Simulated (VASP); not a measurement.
Write the native input for VASP 6.6.1 that does the following.

```
Task                   : single point
Functional             : PBE
Potentials or basis    : VASP PAW PBE potentials, release 64 (Cd, Se)
Cutoff                 : 500 eV
k mesh                 : 10 × 10 × 10
Occupations            : gaussian, width 0.02 eV
Spin                   : no spin polarisation
Dipole correction      : no
Further INCAR settings : ALGO = Normal; EDIFF = 1e-06; NBANDS = 16
```

The structure of CdSe lies in POSCAR:

```
CdSe
1.0
    0.0000000000      3.0982011313      3.0982011313
    3.0982011313      0.0000000000      3.0982011313
    3.0982011313      3.0982011313      0.0000000000
Cd Se
1 1
Direct
    0.0000000000      0.0000000000      0.0000000000
    0.2500000000      0.2500000000      0.2500000000
```

These files were run (other wordings do the same):

INCAR

```
PREC = Accurate
ENCUT = 500
EDIFF = 1E-6
ISMEAR = 0
SIGMA = 0.02
LREAL = F
LASPH = T
NELM = 120
ALGO = Normal
ISIF = 2
LWAVE = F
LCHARG = T
GGA = PE
LELF = T
LVHAR = T
NBANDS = 16
GGA_COMPAT = F
```

KPOINTS

```
regular mesh
0
Gamma
  10 10 10
```

Potentials or basis: VASP PAW PBE potentials, release 64 (Cd, Se).

Run with:

```console
$ cat potpaw_PBE.64/Cd/POTCAR potpaw_PBE.64/Se/POTCAR > POTCAR
$ mpirun -np 1 vasp_std > vasp.out
```

Results of the run:

```json
{"Pressure": "0.2 GPa", "Band gap on the k mesh": "0.49 eV"}
```

Caveat: semilocal functionals underestimate gaps, and a narrow one can read as zero.

Run time: 34 s on 1 thread of Intel Xeon 8481C, with other jobs on the host, peak memory 0.2 GiB.
